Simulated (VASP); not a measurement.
Write the native input for VASP 6.6.1 that does the following.

| Item | Value |
| --- | --- |
| Task | single point |
| Functional | PBE |
| Potentials or basis | VASP PAW PBE potentials, release 64 (In_d, Sb, As) |
| Cutoff | 520 eV |
| k mesh | 6 × 1 × 6 |
| Occupations | gaussian, width 0.1 eV |
| Spin | no spin polarisation |
| Dipole correction | no |
| Further INCAR settings | ALGO = Normal; EDIFF = 1e-06; NBANDS = 36 |

The structure of In3Sb2As lies in POSCAR:

```
In3Sb2As
1.0
    2.9805661500      0.0000000000      0.0000000000
    0.0000000000     17.2094771100      0.0000000000
    0.0000000000      0.0000000000      3.1306666800
In Sb As
3 2 1
Direct
    0.0000000000      0.0000000000      0.0000000000
    0.0000000000      0.3333333300      0.0000000000
    0.0000000000      0.6666666700      0.0000000000
    0.0000000000      0.1666666700      0.7500000000
    0.0000000000      0.8333333300      0.7500000000
    0.0000000000      0.5000000000      0.7500000000
```

These files were run (other wordings do the same):

INCAR

```
PREC = Accurate ; ENCUT = 520
EDIFF = 1E-6 ; ISMEAR = 0
SIGMA = 0.1 ; LREAL = False
LASPH = True ; NELM = 60
ALGO = Normal ; ISIF = 2
LWAVE = False ; LCHARG = True
GGA = PE ; LELF = True
LVHAR = True ; NBANDS = 36
```

KPOINTS

```
Automatic mesh
0
Gamma
  6 1 6
```

Potentials or basis: VASP PAW PBE potentials, release 64 (In_d, Sb, As).

Launch:

```sh
$ cat potpaw_PBE.64/In_d/POTCAR potpaw_PBE.64/Sb/POTCAR potpaw_PBE.64/As/POTCAR > POTCAR
$ mpirun -np 1 vasp_std > vasp.out
```

Results of the run:

```
Pressure               : 2.0 GPa
Largest force          : 0.659 eV/Å
Band gap on the k mesh : zero (bands 27 and 28 overlap by 4.40 eV)
```

Caveat: the k points lie up to 0.37 Å⁻¹ apart, too coarse for converged energies and pressures of a metal; spin-orbit coupling is left out, which moves the levels of the heavy elements.

Run time: 55 s on 1 thread of Intel(R) Xeon(R) 6975P-C (Granite Rapids), with other jobs on the host, peak memory 0.3 GiB.
